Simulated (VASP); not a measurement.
Input of a VASP 6.6.1 run:

Contents of INCAR:

```
PREC = Accurate
ENCUT = 520
EDIFF = 1E-6
ISMEAR = -1
SIGMA = 0.01
LREAL = False
LASPH = True
NELM = 120
ALGO = Normal
ISIF = 2
LWAVE = False
LCHARG = False
GGA = PE
NBANDS = 96
GGA_COMPAT = False
```

File KPOINTS:

```
regular mesh
0
Gamma
  1 1 1
```

File POSCAR:

```
Hf6MgO16
1.0
    0.0000000000      5.0690718900      5.1011025500
    5.2936327600      0.0000000000      5.1011025500
    5.2936327600      5.0690718900      0.0000000000
Hf Mg O
6 1 16
Direct
    0.2727747424      0.0349806859     -0.0068049497
    0.8144333250      1.0233911272      0.4531701218
    0.2262656298      0.0969619438      0.4182555115
    0.7631265067      0.5737807469     -0.0582489516
    0.2095677450      0.5755180204      0.4047985665
    0.7817259461      1.0368777595      0.9345036100
    0.3447710853      0.5205375332      0.9530461765
   -0.0067857980      0.2847061076      0.0989474422
    0.3952759541      0.8265565691      0.6558724840
    0.3373753648      0.3483360016      0.6812767893
    0.9356358131      0.9363383154      0.1717619753
    0.1763527574      0.4180456046      0.2853698322
    0.6232125068      0.9476682824      0.7927745132
    0.4134415364      0.6844040657      0.0856519969
    0.9000541886      0.1504304757      0.5835063454
    0.1784814711      0.8839304187      0.3663255587
    0.6822940358      0.3556155040      0.9238325248
    0.4455333778      0.1032964041      0.1043436136
    0.9004174326      0.6683971367      0.6070368245
    0.2321374513      0.0168299019      0.7349192618
    0.8026223931      0.6863249326      0.1342641027
    0.0040800263      0.7001837999      0.9273790460
    0.5058347475      0.3091610224      0.4651424070
```

Potentials or basis: VASP PAW PBE potentials, release 64 (Hf_pv, Mg, O).

The run is started by

```bash
$ cat potpaw_PBE.64/Hf_pv/POTCAR potpaw_PBE.64/Mg/POTCAR potpaw_PBE.64/O/POTCAR > POTCAR
$ mpirun -np 1 vasp_gam > vasp.out
```

Question: Estimate the largest force.

Answer: 0.267 eV/Å.

Question: Estimate the pressure.

Answer: 5.8 GPa.

Stress tensor (GPa, compression positive):
```
 4.98  1.67  3.73
 1.67  1.17  0.33
 3.73  0.33 11.30
```

Caveat: the k points lie up to 1.06 Å⁻¹ apart, too coarse for converged energies, forces and pressures.

Timing: the PBE single point behind this (23 atoms in its input) needed 68 s of wall time on one MPI rank of Intel Xeon Platinum 8259CL (Skylake/Cascade Lake). The host was shared with other jobs.
